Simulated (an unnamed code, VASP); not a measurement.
# RbY2S2: VASP beside the unnamed code

```
Rb Y S
1.0
     6.53367    0.00000    0.00000
     0.00000    6.53367    0.00000
     0.00000    0.00000    5.13390
Rb Y S
1 2 2
Direct
  0.50000 0.50000 0.00000
  0.50000 0.00000 0.50000
  0.00000 0.50000 0.50000
  0.50000 0.00000 0.00000
  0.00000 0.50000 0.00000
```

Alike in both runs: functional PBE; k mesh 6 × 6 × 8; occupations gaussian, width 0.1 eV; no spin polarisation.

The unnamed code relaxed the structure, and its values are those at the end. VASP's run is a single point on that final structure, the one shown.

|  | VASP | unnamed code |
| --- | --- | --- |
| version | VASP 6.6.1 | unnamed code |
| potentials or method | VASP PAW PBE potentials, release 64 (Rb_sv, Y_sv, S) | scalar-relativistic, plane waves, PAW |
| plane-wave cutoff (eV) | 520 | 420 |
| valence electrons in the cell | 43 | 43 |

```tsv
	VASP	unnamed code	unnamed code less VASP
gap on the k mesh at the Fermi level (eV)	none	none	-
pressure (GPa)	0.0	0.0	+0.01
```

A gap of «none» marks a metal or a gap that the smearing closes. The functional is the same, so the differences come from potentials, cutoffs and numerics.

How long it took:

|  | VASP | unnamed code |
| --- | --- | --- |
| wall time | not given | 64 s |
| run on | 1 core | 1 thread |
| processor | Intel Xeon 6975P-C (Granite Rapids) | Arm Neoverse V1 |
| launch command | `mpirun -np 1 vasp_std > vasp.out` | `dft run input.yaml --threads 1 --pin off --max-ram 2560MiB --backend cpu --events-out ev --progress --plain --runs-dir out` |

Each time is that of a single run on a host shared with other jobs, which can slow it. The unnamed code's time covers its whole relaxation, of 4 steps. The unnamed code was a development build. These times show the scale of the cost.
